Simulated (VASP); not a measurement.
# Fe (P6_3/mmc) in VASP: notebook

Fe is run at these levels: r2SCAN; tasks: single point, relaxation of cell and atoms.

Everything below comes from runs of VASP 6.6.1. Logs are shortened: lines on timing, memory, paths and dates and some standing lists are left out, and cuts for length are marked.

### Step 1. The cell of the first run

The structure is hexagonal, space group P6_3/mmc (No. 194). Conventional cell: a = 3.671 Å, b = 3.671 Å, c = 4.210 Å, α = 90.00°, β = 90.00°, γ = 120.00°. Within 2.8 Å of Fe (site symmetry -6m2) lie 5 Fe at 2.10 to 2.12 Å. Fe (site symmetry -6m2) has 3 Fe at 2.12 Å within 2.8 Å.

This isn't the form of Fe at room conditions, which is bcc.

### Step 2. Single point, r2SCAN

POSCAR

```
Fe
1.0
    3.6714202709      0.0000000000      0.0000000000
   -1.8357101354      3.1795432225      0.0000000000
    0.0000000000      0.0000000000      4.2095415749
Fe
4
Direct
    0.0000000000      0.0000000000      0.2500000000
    0.0000000000      0.0000000000      0.7500000000
    0.3333333333      0.6666666667      0.7500000000
    0.6666666667      0.3333333333      0.2500000000
```

INCAR.step1

```
SYSTEM = Fe
  PREC = Accurate
  ENCUT = 660
  ISMEAR = 0
  SIGMA = 0.1
  LREAL = .False.
  LASPH = .True.
  NELM = 120
  NBANDS = 40
  GGA = PE
  ALGO = Normal
  EDIFF = 1E-5
  LWAVE = .True.
  LCHARG = .False.
  GGA_COMPAT = .False.
```

INCAR.step2

```
SYSTEM = Fe
  PREC = Accurate
  ENCUT = 660
  EDIFF = 1E-6
  ISMEAR = 0
  SIGMA = 0.1
  LREAL = .False.
  LASPH = .True.
  NELM = 120
  ALGO = Normal
  ISIF = 2
  LWAVE = .False.
  LCHARG = .True.
  METAGGA = R2SCAN
  LMIXTAU = .True.
  LELF = .True.
  LVHAR = .True.
  NBANDS = 40
  ISTART = 1
  GGA_COMPAT = .False.
```

KPOINTS

```
Automatic mesh
0
Gamma
  15 15 12
  0 0 0
```

Potentials or basis: VASP PAW PBE potentials, release 64 (Fe_sv).

Command:

```console
$ cat potpaw_PBE.64/Fe_sv/POTCAR > POTCAR
$ cp INCAR.step1 INCAR
$ mpirun -np 1 vasp_std > vasp.out
$ cp INCAR.step2 INCAR
$ mpirun -np 1 vasp_std > vasp.out
```

OUTCAR:

```text
SYSTEM = Fe
   PREC = Accurate
   ENCUT = 660
   EDIFF = 1E-6
   ISMEAR = 0
   LREAL = .False.
   LASPH = .True.
   NELM = 120
   ISIF = 2
   METAGGA = R2SCAN
   ISTART = 1

 ion  position               nearest neighbor table
   1  0.000  0.000  0.250-   2 2.10   2 2.10   4 2.12   4 2.12   4 2.12
   2  0.000  0.000  0.750-   1 2.10   1 2.10   3 2.12   3 2.12   3 2.12
   3  0.333  0.667  0.750-   2 2.12   2 2.12   2 2.12
   4  0.667  0.333  0.250-   1 2.12   1 2.12   1 2.12

  LATTYP: Found a hexagonal cell.
 ALAT       =     3.6714202709
 C/A-ratio  =     1.1465703364

  Lattice vectors:

 A1 = (   3.6714202709,   0.0000000000,   0.0000000000)
 A2 = (  -1.8357101354,   3.1795432225,   0.0000000000)
 A3 = (   0.0000000000,   0.0000000000,   4.2095415749)

Analysis of symmetry for initial positions (statically):
=====================================================================
 Subroutine PRICEL returns:
 Original cell was already a primitive cell.

 Routine SETGRP: Setting up the symmetry group for a
 hexagonal supercell.

 Subroutine GETGRP returns: Found 24 space group operations
 (whereof 12 operations were pure point group operations)
 out of a pool of 24 trial point group operations.

The static configuration has the point symmetry D_3d.
 The point group associated with its full space group is D_6h.

Analysis of symmetry for dynamics (positions and initial velocities):
=====================================================================
 Subroutine PRICEL returns:
 Original cell was already a primitive cell.

 Routine SETGRP: Setting up the symmetry group for a
 hexagonal supercell.

 Subroutine GETGRP returns: Found 24 space group operations
 (whereof 12 operations were pure point group operations)
 out of a pool of 24 trial point group operations.

The dynamic configuration has the point symmetry D_3d.
 The point group associated with its full space group is D_6h.

 Subroutine INISYM returns: Found 24 space group operations
 (whereof 12 operations are pure point group operations),
 and found     1 'primitive' translations

----------------------------------------------------------------------------------------

                                     Primitive cell

  volume of cell :      49.1398

  direct lattice vectors                    reciprocal lattice vectors
     3.671420271  0.000000000  0.000000000     0.272374157  0.157255293  0.000000000
    -1.835710135  3.179543222  0.000000000     0.000000000  0.314510585  0.000000000
     0.000000000  0.000000000  4.209541575     0.000000000  0.000000000  0.237555559

  length of vectors
     3.671420271  3.671420271  4.209541575     0.314510585  0.314510585  0.237555559

  position of ions in fractional coordinates (direct lattice)
     0.000000000  0.000000000  0.250000000
     0.000000000  0.000000000  0.750000000
     0.333333333  0.666666667  0.750000000
     0.666666667  0.333333333  0.250000000

  ion indices of the primitive-cell ions
   primitive index   ion index
                 1           1
                 2           2
                 3           3
                 4           4

----------------------------------------------------------------------------------------

 KPOINTS: Automatic mesh

Automatic generation of k-mesh.
 Grid dimensions read from file:
 generate k-points for:   15   15   12

 Generating k-lattice:

  Cartesian coordinates                     Fractional coordinates (reciprocal lattice)
     0.018158277  0.010483686  0.000000000     0.066666667  0.000000000  0.000000000
     0.000000000  0.020967372  0.000000000     0.000000000  0.066666667  0.000000000
     0.000000000  0.000000000  0.019796297     0.000000000  0.000000000  0.083333333

  Length of vectors
     0.020967372  0.020967372  0.019796297

  Shift w.r.t. Gamma in fractional coordinates (k-lattice)
     0.000000000  0.000000000  0.000000000

 Subroutine IBZKPT returns following result:
 ===========================================

 Found    189 irreducible k-points:

 Following reciprocal coordinates:
            Coordinates               Weight
  0.000000  0.000000  0.000000      1.000000
  0.066667  0.000000  0.000000      6.000000
  0.133333  0.000000  0.000000      6.000000
  0.200000  0.000000  0.000000      6.000000
  0.266667  0.000000  0.000000      6.000000
  0.333333  0.000000  0.000000      6.000000
[... 16 lines left out ...]
  0.333333  0.200000  0.000000     12.000000
  0.400000  0.200000  0.000000      6.000000
 [... further k-points ...]
   k-points           NKPTS =    189   k-points in BZ     NKDIM =    189   number of bands    NBANDS=     40
   number of dos      NEDOS =    301   number of ions     NIONS =      4
   total plane-waves  NPLWV =  36864
   dimension x,y,z NGX =    32 NGY =   32 NGZ =   36
   dimension x,y,z NGXF=    64 NGYF=   64 NGZF=   72
   ions per type =               4
   NGX,Y,Z   is equivalent  to a cutoff of  14.49, 14.49, 14.22 a.u.
   NGXF,Y,Z  is equivalent  to a cutoff of  28.98, 28.98, 28.43 a.u.
 SYSTEM =  Fe
   PREC   = accura    normal or accurate (medium, high low for compatibility)
   ISTART =      1    job   : 0-new  1-cont  2-samecut
   ICHARG =      0    charge: 1-file 2-atom 10-const
   ISPIN  =      1    spin polarized calculation?
   LNONCOLLINEAR =      F non collinear calculations
   LSORBIT =      F    spin-orbit coupling
   LASPH  =      T    aspherical Exc in radial PAW
   ENCUT  =  660.0 eV  48.51 Ry    6.96 a.u.   7.69  7.69  8.82*2*pi/ulx,y,z
   NELM   =    120;   NELMIN=  2; NELMDL=  0     # of ELM steps
   EDIFF  = 0.1E-05   stopping-criterion for ELM
   LREAL  =      F    real-space projection
   EDIFFG = 0.1E-04   stopping-criterion for IOM
   NSW    =      0    number of steps for IOM
   IBRION =     -1    ionic relax: 0-MD 1-quasi-New 2-CG
   NFREE  =      0    steps in history (QN), initial steepest desc. (CG)
   ISIF   =      2    stress and relaxation
   ISYM   =      2    0-nonsym 1-usesym 2-fastsym
   POTIM  = 0.5000    time-step for ionic-motion
   TEBEG  =    0.0;   TEEND  =   0.0 temperature during run
   PSTRESS=    0.0 pullay stress
   NELECT =      64.0000    total number of electrons
   NUPDOWN=      -1.0000    fix difference up-down
   EMIN   =  10.00;   EMAX   =-10.00  energy-range for DOS
   EFERMI =   0.00;   METHOD = LEGACY
   ISMEAR =     0;   SIGMA  =   0.10  broadening in eV -4-tet -1-fermi 0-gaus
   EFERMI_NEDOS =   21; number of points for ismear=-14 and -15
   IALGO  =     38    algorithm
   IMIX   =      4    mixing-type and parameters
     AMIX     =   0.40;   BMIX     =  1.00
     AMIX_MAG =   1.60;   BMIX_MAG =  1.00
  volume/ion in A,a.u.               =      12.28        82.90
  Fermi-wavevector in a.u.,A,eV,Ry     =   1.787819  3.378489 43.488270  3.196298
  Thomas-Fermi vector in A             =   2.851121
   LORBIT       =      0    0 simple, 1 ext, 2 COOP (PROOUT), +10 PAW based schemes
   METAGGA = R2SCAN    functional components
   LHFCALC =     F    Hartree Fock is set to
   AEXX    =    0.0000 exact exchange contribution
   IVDW    =     0    specifies the selected vdW correction
   LEPSILON=     F    determine dielectric tensor
   LRPA    =     F    only Hartree local field effects (RPA)
 non-spin polarized calculation
 Gauss-broadening in eV      SIGMA  =   0.10
  energy-cutoff  :      660.00
  volume of cell :       49.14
 maximum number of plane-waves:      1926
 NGX is ok and might be reduce to    32
   NGX = 15   NGY = 15   NGZ = 17

 number of electron      64.0000030 magnetization

 Free energy of the ion-electron system (eV)
  ---------------------------------------------------
  ext. energy  EPLUGINS =         0.00000000
  ---------------------------------------------------
  free energy    TOTEN  =       -50.68561173 eV

  energy without entropy =      -50.64224831  energy(sigma->0) =      -50.66393002

 E-fermi :  11.0806     XC(G=0): -14.1114

 val. band max:       11.0799487096   @ k =   0.3333   0.2667   0.3333
 cond. band min:      11.0822572559   @ k =   0.2667   0.0000   0.0833
 fundamental gap:      0.0023085463
 Fermi energy:        11.0805977128

 k-point     1 :       0.0000    0.0000    0.0000
  band No.  band energies     occupation
      1     -79.8247      2.00000
      2     -79.6283      2.00000
      3     -79.2122      2.00000
      4     -79.1909      2.00000
      5     -45.2290      2.00000
      6     -44.6957      2.00000
[... 32 lines left out ...]
     39      18.1643      0.00000
     40      19.5258      0.00000

 k-point     2 :       0.0667    0.0000    0.0000
  band No.  band energies     occupation
      1     -79.8234      2.00000
      2     -79.6266      2.00000
      3     -79.2136      2.00000
      4     -79.1928      2.00000
      5     -45.2285      2.00000
      6     -44.6990      2.00000
[... 32 lines left out ...]
     39      18.1762      0.00000
     40      18.7572      0.00000

 k-point     3 :       0.1333    0.0000    0.0000
  band No.  band energies     occupation
      1     -79.8194      2.00000
      2     -79.6216      2.00000
      3     -79.2175      2.00000
      4     -79.1982      2.00000
      5     -45.2271      2.00000
      6     -44.7082      2.00000
[... 32 lines left out ...]
     39      17.3781      0.00000
     40      17.9715      0.00000

 k-point     4 :       0.2000    0.0000    0.0000
  band No.  band energies     occupation
      1     -79.8136      2.00000
      2     -79.6139      2.00000
      3     -79.2234      2.00000
      4     -79.2066      2.00000
      5     -45.2252      2.00000
      6     -44.7213      2.00000
[... 32 lines left out ...]
     39      15.9927      0.00000
     40      16.9579      0.00000
[... 772 lines left out ...]
     39      13.3289      0.00000
     40      16.2062      0.00000

 k-point    23 :       0.3333    0.2000    0.0000
  band No.  band energies     occupation
      1     -79.7896      2.00000
      2     -79.5809      2.00000
      3     -79.2463      2.00000
      4     -79.2432      2.00000
      5     -45.2175      2.00000
      6     -44.7574      2.00000
[... 32 lines left out ...]
     39      12.8632      0.00000
     40      17.0580      0.00000

 k-point    24 :       0.4000    0.2000    0.0000
  band No.  band energies     occupation
      1     -79.7883      2.00000
      2     -79.5791      2.00000
      3     -79.2468      2.00000
      4     -79.2460      2.00000
      5     -45.2170      2.00000
      6     -44.7595      2.00000
[... 32 lines left out ...]
     39      12.7174      0.00000
     40      17.5802      0.00000

 [... further k-points ...]

------------------------ aborting loop because EDIFF is reached ----------------------------------------

  FORCE on cell =-STRESS in cart. coord.  units (eV):
  Direction    XX          YY          ZZ          XY          YZ          ZX
  --------------------------------------------------------------------------------------
  -------------------------------------------------------------------------------------
  Total       -0.5745328     -0.5745328     -0.5908102     -0.0000000      0.0000000      0.0000000
  in kB      -18.7323304    -18.7323304    -19.2630458     -0.0000000      0.0000000      0.0000000
  external PRESSURE =     -18.9092355 kB  Pullay stress =       0.0000000 kB

 VOLUME and BASIS-vectors are now :
 -----------------------------------------------------------------------------
  energy-cutoff  :      660.00
  volume of cell :       49.14
      direct lattice vectors                 reciprocal lattice vectors
     3.671420271  0.000000000  0.000000000     0.272374157  0.157255293  0.000000000
    -1.835710135  3.179543222  0.000000000     0.000000000  0.314510585  0.000000000
     0.000000000  0.000000000  4.209541575     0.000000000  0.000000000  0.237555559

 POSITION                                       TOTAL-FORCE (eV/Angst)
 -----------------------------------------------------------------------------------
      0.00000      0.00000      1.05239         0.000000     -0.000000      0.000000
      0.00000      0.00000      3.15716        -0.000000      0.000000      0.000000
     -0.00000      2.11970      3.15716         0.000000      0.000000     -0.000000
      1.83571      1.05985      1.05239        -0.000000      0.000000      0.000000
 -----------------------------------------------------------------------------------
    total drift:                               -0.000000      0.000000      0.000000

  FREE ENERGIE OF THE ION-ELECTRON SYSTEM (eV)
  ---------------------------------------------------
  free  energy   TOTEN  =       -50.6856117308 eV

  energy  without entropy=      -50.6422483080  energy(sigma->0) =      -50.66393002
```

It took 21 min on 1 thread of AMD EPYC 9R45 (Zen 5), shared host; peak memory 0.43 GiB.

What came out:

```
Free energy            : -50.6856 eV
Pressure               : -1.9 GPa
Band gap on the k mesh : zero (bands 32 and 33 overlap by 1.07 eV)
```

Levels at points of the mesh, in eV from the Fermi level:
```csv
k point,band 29,band 30,band 31,band 32,band 33,band 34,band 35,band 36
"(0.00, 0.00, 0.00)",-1.54,-1.30,-1.30,-0.66,-0.25,0.29,0.29,0.54
"(0.00, 0.00, 0.50)",-1.10,-1.10,-1.10,-1.10,-0.31,-0.31,-0.02,-0.02
```

Caveat: the PAW data sets were made with another functional, which shifts forces and pressure a little; the run has no spin polarisation. Spin polarisation is off, so any magnetic state and its effect on volume and gap are missing.

[end of part 1 of 2]
